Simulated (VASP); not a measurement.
# In2Se3 (Cmmm) in VASP: relaxation of cell and atoms with PBE

Aim: the relaxation of cell and atoms of In2Se3 with PBE.

Program: VASP 6.6.1. These are calculated values, not measurements. Logs are shortened: lines on timing, memory, paths and dates and some standing lists are left out, and cuts for length are marked.

### 1 The cell of the first run

Symmetry: Cmmm, No. 65, orthorhombic system. Conventional cell: a = 5.573 Å, b = 10.955 Å, c = 5.993 Å, α = 90.00°, β = 90.00°, γ = 90.00°. In (site symmetry mmm) has 2 In at 3.00 Å within 3.9 Å. In (site symmetry mmm) has 4 Se at 2.76 to 2.79 Å and 2 In at 3.00 Å within 3.6 Å. Within 3.6 Å of Se (site symmetry mmm) lie 2 Se at 2.72 Å and 2 In at 2.79 Å. Se (site symmetry m2m) has 3 Se at 2.72 to 2.79 Å and 1 In at 2.76 Å within 3.6 Å.

The cell was generated, and may not be a known phase.

### 2 Relaxation of cell and atoms, PBE

Contents of INCAR:

```
SYSTEM = In2Se3
ALGO = Normal ; EDIFF = 1E-7
EDIFFG = -0.01 ; ENCUT = 500
GGA = PE ; GGA_COMPAT = .FALSE.
IBRION = 2 ; ISIF = 3
ISMEAR = 0 ; LASPH = .TRUE.
LCHARG = .FALSE. ; LREAL = .FALSE.
LWAVE = .FALSE. ; NELM = 120
NELMIN = 4 ; NSW = 100
PREC = Accurate ; SIGMA = 0.1
```

Contents of KPOINTS:

```
k-points
0
G
  8 8 6
  0 0 0
```

Contents of POSCAR:

```
In2Se3
1.0
    2.7865882649     -5.4775726179      0.0000000000
    2.7865882649      5.4775726179      0.0000000000
    0.0000000000      0.0000000000      5.9927571627
In Se
2 3
Direct
    0.0000000000      0.0000000000      0.0000000000
    0.0000000000      0.0000000000      0.5000000000
    0.5000000000      0.5000000000      0.5000000000
    0.2517338449      0.7482661551      0.5000000000
    0.7482661551      0.2517338449      0.5000000000
```

Potentials or basis: VASP PAW PBE potentials, release 64 (In_d, Se).

Command:

```
cat potpaw_PBE.64/In_d/POTCAR potpaw_PBE.64/Se/POTCAR > POTCAR
mpirun -np 1 vasp_std > vasp.out
```

OUTCAR:

```text
SYSTEM = In2Se3
   EDIFF = 1E-7
   EDIFFG = -0.01
   ENCUT = 500
   GGA = PE
   IBRION = 2
   ISIF = 3
   ISMEAR = 0
   LASPH = .TRUE.
   LREAL = .FALSE.
   NELM = 120
   NELMIN = 4
   NSW = 100
   PREC = Accurate

 ion  position               nearest neighbor table
   1  0.000  0.000  0.000-   2 3.00   2 3.00
   2  0.000  0.000  0.500-   4 2.76   5 2.76   3 2.79   3 2.79   1 3.00   1 3.00
   3  0.500  0.500  0.500-   4 2.72   5 2.72   2 2.79   2 2.79
   4  0.252  0.748  0.500-   3 2.72   2 2.76   5 2.79   5 2.79
   5  0.748  0.252  0.500-   3 2.72   2 2.76   4 2.79   4 2.79

  LATTYP: Found a base centered orthorhombic cell.
 ALAT       =     5.5731765298
 B/A-ratio  =     1.9656914109
 C/A-ratio  =     1.0752857245

  Lattice vectors:

 A1 = (   2.7865882649,  -5.4775726179,   0.0000000000)
 A2 = (   2.7865882649,   5.4775726179,   0.0000000000)
 A3 = (   0.0000000000,   0.0000000000,   5.9927571627)

Analysis of symmetry for initial positions (statically):
=====================================================================
 Subroutine PRICEL returns:
 Original cell was already a primitive cell.

 Routine SETGRP: Setting up the symmetry group for a
 base centered orthorhombic supercell.

 Subroutine GETGRP returns: Found  8 space group operations
 (whereof  8 operations were pure point group operations)
 out of a pool of  8 trial point group operations.

The static configuration has the point symmetry D_2h.

Analysis of symmetry for dynamics (positions and initial velocities):
=====================================================================
 Subroutine PRICEL returns:
 Original cell was already a primitive cell.

 Routine SETGRP: Setting up the symmetry group for a
 base centered orthorhombic supercell.

 Subroutine GETGRP returns: Found  8 space group operations
 (whereof  8 operations were pure point group operations)
 out of a pool of  8 trial point group operations.

The dynamic configuration has the point symmetry D_2h.

 Subroutine INISYM returns: Found  8 space group operations
 (whereof  8 operations are pure point group operations),
 and found     1 'primitive' translations

----------------------------------------------------------------------------------------

                                     Primitive cell

  volume of cell :     182.9438

  direct lattice vectors                    reciprocal lattice vectors
     2.786588265 -5.477572618  0.000000000     0.179430886 -0.091281309  0.000000000
     2.786588265  5.477572618  0.000000000     0.179430886  0.091281309  0.000000000
     0.000000000  0.000000000  5.992757163     0.000000000  0.000000000  0.166868100

  length of vectors
     6.145638774  6.145638774  5.992757163     0.201314977  0.201314977  0.166868100

  position of ions in fractional coordinates (direct lattice)
     0.000000000  0.000000000  0.000000000
     0.000000000  0.000000000  0.500000000
     0.500000000  0.500000000  0.500000000
     0.251733845  0.748266155  0.500000000
     0.748266155  0.251733845  0.500000000

  ion indices of the primitive-cell ions
   primitive index   ion index
                 1           1
                 2           2
                 3           3
                 4           4
                 5           5

----------------------------------------------------------------------------------------

 KPOINTS: k-points

Automatic generation of k-mesh.
 Grid dimensions read from file:
 generate k-points for:    8    8    6

 Generating k-lattice:

  Cartesian coordinates                     Fractional coordinates (reciprocal lattice)
     0.022428861 -0.011410164  0.000000000     0.125000000 -0.000000000  0.000000000
     0.022428861  0.011410164  0.000000000    -0.000000000  0.125000000  0.000000000
     0.000000000  0.000000000  0.027811350     0.000000000  0.000000000  0.166666667

  Length of vectors
     0.025164372  0.025164372  0.027811350

  Shift w.r.t. Gamma in fractional coordinates (k-lattice)
     0.000000000  0.000000000  0.000000000

 Subroutine IBZKPT returns following result:
 ===========================================

 Found     84 irreducible k-points:

 Following reciprocal coordinates:
            Coordinates               Weight
  0.000000  0.000000  0.000000      1.000000
  0.125000 -0.000000  0.000000      4.000000
  0.250000 -0.000000  0.000000      4.000000
  0.375000 -0.000000  0.000000      4.000000
  0.500000 -0.000000  0.000000      2.000000
  0.125000  0.125000  0.000000      2.000000
[... 16 lines left out ...]
  0.125000 -0.000000  0.166667      8.000000
  0.250000 -0.000000  0.166667      8.000000
 [... further k-points ...]
   k-points           NKPTS =     84   k-points in BZ     NKDIM =     84   number of bands    NBANDS=     26
   number of dos      NEDOS =    301   number of ions     NIONS =      5
   total plane-waves  NPLWV = 110592
   dimension x,y,z NGX =    48 NGY =   48 NGZ =   48
   dimension x,y,z NGXF=    96 NGYF=   96 NGZF=   96
   ions per type =               2   3
   NGX,Y,Z   is equivalent  to a cutoff of  12.98, 12.98, 13.32 a.u.
   NGXF,Y,Z  is equivalent  to a cutoff of  25.97, 25.97, 26.63 a.u.
 SYSTEM =  In2Se3
   PREC   = accura    normal or accurate (medium, high low for compatibility)
   ISTART =      0    job   : 0-new  1-cont  2-samecut
   ICHARG =      2    charge: 1-file 2-atom 10-const
   ISPIN  =      1    spin polarized calculation?
   LNONCOLLINEAR =      F non collinear calculations
   LSORBIT =      F    spin-orbit coupling
   LASPH  =      T    aspherical Exc in radial PAW
   ENCUT  =  500.0 eV  36.75 Ry    6.06 a.u.  11.20 11.20 10.93*2*pi/ulx,y,z
   NELM   =    120;   NELMIN=  4; NELMDL= -5     # of ELM steps
   EDIFF  = 0.1E-06   stopping-criterion for ELM
   LREAL  =      F    real-space projection
   EDIFFG = -.1E-01   stopping-criterion for IOM
   NSW    =    100    number of steps for IOM
   IBRION =      2    ionic relax: 0-MD 1-quasi-New 2-CG
   NFREE  =      1    steps in history (QN), initial steepest desc. (CG)
   ISIF   =      3    stress and relaxation
   ISYM   =      2    0-nonsym 1-usesym 2-fastsym
   POTIM  = 0.5000    time-step for ionic-motion
   TEBEG  =    0.0;   TEEND  =   0.0 temperature during run
   PSTRESS=    0.0 pullay stress
   NELECT =      44.0000    total number of electrons
   NUPDOWN=      -1.0000    fix difference up-down
   EMIN   =  10.00;   EMAX   =-10.00  energy-range for DOS
   EFERMI =   0.00;   METHOD = LEGACY
   ISMEAR =     0;   SIGMA  =   0.10  broadening in eV -4-tet -1-fermi 0-gaus
   EFERMI_NEDOS =   21; number of points for ismear=-14 and -15
   IALGO  =     38    algorithm
   IMIX   =      4    mixing-type and parameters
     AMIX     =   0.40;   BMIX     =  1.00
     AMIX_MAG =   1.60;   BMIX_MAG =  1.00
  volume/ion in A,a.u.               =      36.59       246.91
  Fermi-wavevector in a.u.,A,eV,Ry     =   1.018091  1.923913 14.102560  1.036509
  Thomas-Fermi vector in A             =   2.151529
   LORBIT       =      0    0 simple, 1 ext, 2 COOP (PROOUT), +10 PAW based schemes
   GGA     = PE    functional components
   LHFCALC =     F    Hartree Fock is set to
   AEXX    =    0.0000 exact exchange contribution
   IVDW    =     0    specifies the selected vdW correction
   LEPSILON=     F    determine dielectric tensor
   LRPA    =     F    only Hartree local field effects (RPA)
 conjugate gradient relaxation of ions
 non-spin polarized calculation
 Gauss-broadening in eV      SIGMA  =   0.10
  energy-cutoff  :      500.00
  volume of cell :      182.94
 maximum number of plane-waves:      4672
 NGX is ok and might be reduce to    48
   NGX = 23   NGY = 23   NGZ = 21

--------------------------------------- Ionic step        1  -------------------------------------------

 number of electron      43.9999997 magnetization

 Free energy of the ion-electron system (eV)
  ---------------------------------------------------
  ext. energy  EPLUGINS =         0.00000000
  ---------------------------------------------------
  free energy    TOTEN  =       -15.23659747 eV

  energy without entropy =      -15.21871876  energy(sigma->0) =      -15.22765811

------------------------ aborting loop because EDIFF is reached ----------------------------------------

  FORCE on cell =-STRESS in cart. coord.  units (eV):
  Direction    XX          YY          ZZ          XY          YZ          ZX
  --------------------------------------------------------------------------------------
  -------------------------------------------------------------------------------------
  Total       -0.1518423      0.0381937      0.1126418      0.0000000      0.0000000      0.0000000
  in kB       -1.3297979      0.3344915      0.9864893      0.0000000      0.0000000      0.0000000
  external PRESSURE =      -0.0029390 kB  Pullay stress =       0.0000000 kB

 VOLUME and BASIS-vectors are now :
 -----------------------------------------------------------------------------
  energy-cutoff  :      500.00
  volume of cell :      182.94
      direct lattice vectors                 reciprocal lattice vectors
     2.786588265 -5.477572618  0.000000000     0.179430886 -0.091281309  0.000000000
     2.786588265  5.477572618  0.000000000     0.179430886  0.091281309  0.000000000
     0.000000000  0.000000000  5.992757163     0.000000000  0.000000000  0.166868100
[... 196 lines left out ...]
 POSITION                                       TOTAL-FORCE (eV/Angst)
 -----------------------------------------------------------------------------------
      2.77390      5.49572      0.00000         0.000000     -0.000000      0.000000
      2.77390      5.49572      3.00874         0.000000     -0.000000      0.000000
      2.77390      0.00000      3.00874        -0.000000     -0.000000      0.000000
      2.77390      2.73562      3.00874        -0.000000      0.017488     -0.000000
      2.77390     -2.73562      3.00874        -0.000000     -0.017488      0.000000
 -----------------------------------------------------------------------------------
    total drift:                                0.000000      0.000000      0.000000

  FREE ENERGIE OF THE ION-ELECTRON SYSTEM (eV)
  ---------------------------------------------------
  free  energy   TOTEN  =       -15.2374433208 eV

  energy  without entropy=      -15.2206684957  energy(sigma->0) =      -15.22905591

--------------------------------------- Ionic step        7  -------------------------------------------

 number of electron      43.9999999 magnetization

 Free energy of the ion-electron system (eV)
  ---------------------------------------------------
  ext. energy  EPLUGINS =         0.00000000
  ---------------------------------------------------
  free energy    TOTEN  =       -15.23753266 eV

  energy without entropy =      -15.22087866  energy(sigma->0) =      -15.22920566

 E-fermi :   2.3042     XC(G=0):  -7.6577

 val. band max:        2.2941869031   @ k =   0.2500   0.1250   0.1667
 cond. band min:       2.3078564278   @ k =   0.3750   0.1250   0.1667
 fundamental gap:      0.0136695247
 Fermi energy:         2.3041698683

 k-point     1 :       0.0000    0.0000    0.0000
  band No.  band energies     occupation
      1     -12.9590      2.00000
      2     -12.8465      2.00000
      3     -12.8464      2.00000
      4     -12.7921      2.00000
      5     -12.7793      2.00000
      6     -12.4662      2.00000
[... 18 lines left out ...]
     25       4.4852      0.00000
     26       4.6017      0.00000
[... 644 lines left out ...]
      4     -12.7862      2.00000
      5     -12.7727      2.00000
      6     -12.4271      2.00000
[... 18 lines left out ...]
     25       4.1264      0.00000
     26       4.2844      0.00000

 [... further k-points ...]

------------------------ aborting loop because EDIFF is reached ----------------------------------------

  FORCE on cell =-STRESS in cart. coord.  units (eV):
  Direction    XX          YY          ZZ          XY          YZ          ZX
  --------------------------------------------------------------------------------------
  -------------------------------------------------------------------------------------
  Total       -0.0007662     -0.0024284     -0.0210024     -0.0000000      0.0000000      0.0000000
  in kB       -0.0066948     -0.0212177     -0.1835020     -0.0000000      0.0000000      0.0000000
  external PRESSURE =      -0.0704715 kB  Pullay stress =       0.0000000 kB

 VOLUME and BASIS-vectors are now :
 -----------------------------------------------------------------------------
  energy-cutoff  :      500.00
  volume of cell :      183.37
      direct lattice vectors                 reciprocal lattice vectors
     2.772569467 -5.496608929  0.000000000     0.180338133 -0.090965176  0.000000000
     2.772569467  5.496608929  0.000000000     0.180338133  0.090965176  0.000000000
     0.000000000  0.000000000  6.016331659     0.000000000  0.000000000  0.166214241

 POSITION                                       TOTAL-FORCE (eV/Angst)
 -----------------------------------------------------------------------------------
      0.00000     -0.00000      0.00000         0.000000     -0.000000     -0.000000
      0.00000     -0.00000      3.00817         0.000000     -0.000000     -0.000000
      2.77257      0.00000      3.00817        -0.000000     -0.000000     -0.000000
      2.77257      2.73929      3.00817        -0.000000      0.007814     -0.000000
      2.77257     -2.73929      3.00817        -0.000000     -0.007814      0.000000
 -----------------------------------------------------------------------------------
    total drift:                               -0.000000     -0.000000      0.000000

  FREE ENERGIE OF THE ION-ELECTRON SYSTEM (eV)
  ---------------------------------------------------
  free  energy   TOTEN  =       -15.2375326626 eV

  energy  without entropy=      -15.2208786558  energy(sigma->0) =      -15.22920566

 reached required accuracy - stopping structural energy minimisation
```

It took 13 min on 1 thread of Intel Xeon 6975P-C (Granite Rapids), shared host; peak memory 0.57 GiB.

What came out:

```
Free energy                           : -15.2375 eV
Relaxed volume                        : 36.67 Å³/atom
Relaxed cell                          : a = 6.156 Å, b = 6.156 Å, c = 6.016 Å, α = 90.00°, β = 90.00°, γ = 126.47°
Space group after relaxing (to 0.1 Å) : Cmmm (No. 65)
Energy gained by relaxing             : 0.2 meV/atom
Ionic steps                           : 7
Pressure after relaxing               : 0.0 GPa
Largest force after relaxing          : 0.008 eV/Å
Band gap on the k mesh                : zero (bands 22 and 23 overlap by 1.01 eV)
```

Forces on the atoms (eV/Å):
```
In   0.000  0.000  0.000
In   0.000  0.000  0.000
Se   0.000  0.000  0.000
Se   0.000  0.008  0.000
Se   0.000 -0.008  0.000
```

Step by step:
```
step  energy change (eV)  largest force (eV/Å)  pressure (GPa)  volume (Å³)
   1              0.0000                0.0192            0.00       182.94
   2             -0.0003                0.0221            0.03       182.94
   3             -0.0005                0.0264            0.07       182.94
   4             -0.0008                0.0238            0.01       183.33
   5             -0.0008                0.0224           -0.02       183.51
   6             -0.0008                0.0175           -0.02       183.47
   7             -0.0009                0.0078           -0.01       183.37
```

Final structure:
```xyz
5
Lattice="2.7726 -5.4966 0.0000 2.7726 5.4966 0.0000 0.0000 0.0000 6.0163" Properties=species:S:1:pos:R:3 pbc="T T T"
In    0.0000    0.0000    0.0000
In    0.0000    0.0000    3.0082
Se    2.7726    0.0000    3.0082
Se    2.7726    2.7393    3.0082
Se    2.7726   -2.7393    3.0082
```

Levels at points of the mesh, in eV from the Fermi level:
| k point | band 20 | band 21 | band 22 | band 23 | band 24 | band 25 |
| --- | --- | --- | --- | --- | --- | --- |
| (0.00, 0.00, 0.00) | -1.18 | -0.39 | 0.17 | 1.09 | 1.34 | 2.18 |
| (0.50, 0.00, 0.00) | -1.52 | -1.44 | -0.92 | -0.39 | 0.71 | 0.94 |
| (0.50, 0.50, 0.00) | -2.60 | -1.12 | -0.50 | -0.05 | 1.15 | 1.37 |
| (0.00, 0.00, 0.50) | -1.17 | -0.58 | 0.62 | 1.26 | 1.75 | 1.78 |
| (0.50, 0.00, 0.50) | -1.52 | -1.49 | -1.24 | 0.46 | 1.96 | 2.24 |
| (0.50, 0.50, 0.50) | -1.94 | -0.91 | -0.20 | -0.01 | 1.56 | 1.96 |

Caveat: spin-orbit coupling is left out, which moves the levels of the heavy elements.
